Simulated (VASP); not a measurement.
Wanted: the native input for a VASP 6.6.1 run.

| Property | Result |
| --- | --- |
| Task | single point |
| Functional | LDA |
| Potentials or basis | VASP PAW LDA potentials, release 64 (Sr_sv, Cd) |
| Cutoff | 500 eV |
| k mesh | 5 × 5 × 5 |
| Occupations | fermi-dirac, width 0.1 eV |
| Spin | no spin polarisation |
| Dipole correction | no |
| Further INCAR settings | ALGO = Normal; EDIFF = 1e-06; NBANDS = 31 |

The structure of SrCd3 lies in POSCAR:

```
SrCd3
1.0
    4.6440348124      0.0000000000      0.0000000000
    0.0000000000      4.6440348124      0.0000000000
    0.0000000000      0.0000000000      4.6440348124
Sr Cd
1 3
Direct
    0.0000000000      0.0000000000      0.0000000000
    0.0000000000      0.5000000000      0.5000000000
    0.5000000000      0.0000000000      0.5000000000
    0.5000000000      0.5000000000      0.0000000000
```

The input as run:

INCAR

```
PREC = Accurate
ENCUT = 500
EDIFF = 1E-6
ISMEAR = -1
SIGMA = 0.1
LREAL = F
LASPH = T
NELM = 120
ALGO = Normal
ISIF = 2
LWAVE = F
LCHARG = F
GGA = CA
NBANDS = 31
GGA_COMPAT = F
```

KPOINTS

```
regular mesh
0
Gamma
  5 5 5
```

Potentials or basis: VASP PAW LDA potentials, release 64 (Sr_sv, Cd).

Command:

```bash
$ cat potpaw_LDA.64/Sr_sv/POTCAR potpaw_LDA.64/Cd/POTCAR > POTCAR
$ mpirun -np 1 vasp_std > vasp.out
```

Results of the run:

| Item | Value |
| --- | --- |
| Pressure | 0.3 GPa |
| Band gap on the k mesh | zero (bands 23 and 24 overlap by 0.83 eV) |

Wall time 19 s on 1 thread of Intel(R) Xeon(R) Processor (Emerald Rapids), on a shared host, peak memory 0.18 GiB.
